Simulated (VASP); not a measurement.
Input of a VASP 6.6.1 run:

INCAR

```
SYSTEM = TeW
PREC     = Accurate       ! precision mode
ENCUT    = 520            ! plane-wave cutoff, eV
EDIFF    = 1E-7           ! SCF threshold, eV
ISMEAR   = 0              ! smearing method
SIGMA    = 0.1            ! smearing width, eV
LREAL    = .False.        ! projectors in reciprocal space
LASPH    = .True.         ! aspherical terms in the spheres
NELM     = 150            ! most SCF steps
ALGO     = Normal         ! electronic algorithm
ISIF     = 2              ! what is computed and relaxed
LWAVE    = .False.        ! write WAVECAR
LCHARG   = .False.        ! write CHGCAR
ISPIN    = 2              ! spin polarisation
MAGMOM   = 1.67 -0.01     ! initial moments
LORBIT   = 11             ! projections on sites
NUPDOWN  = 2.0            ! fixed moment
LMAXMIX  = 4              ! l up to which the mixer works
GGA      = PE             ! functional
NBANDS   = 21             ! bands
```

KPOINTS

```
regular mesh
0
Gamma
  14 14 14
  0 0 0
```

The input POSCAR:

```
TeW
1.0
    0.0000000000      2.8320154610      2.8320154610
    2.8320154610      0.0000000000      2.8320154610
    2.8320154610      2.8320154610      0.0000000000
W Te
1 1
Direct
    0.0000000000      0.0000000000      0.0000000000
    0.5000000000      0.5000000000      0.5000000000
```

Potentials or basis: VASP PAW PBE potentials, release 64 (W_sv, Te).

Run with:

```bash
$ cat potpaw_PBE.64/W_sv/POTCAR potpaw_PBE.64/Te/POTCAR > POTCAR
$ mpirun -np 1 vasp_std > vasp.out
```

(1) Estimate the pressure.

Answers

(1) -1.1 GPa.

Caveat: the total moment is fixed, so each spin has its own Fermi level and the state may be an excited one.

Timing: the PBE single point behind this (2 atoms in its input) took 3.3 min (wall time) on one MPI rank of Intel Xeon 8481C. The host was shared with other jobs, which can slow a run.
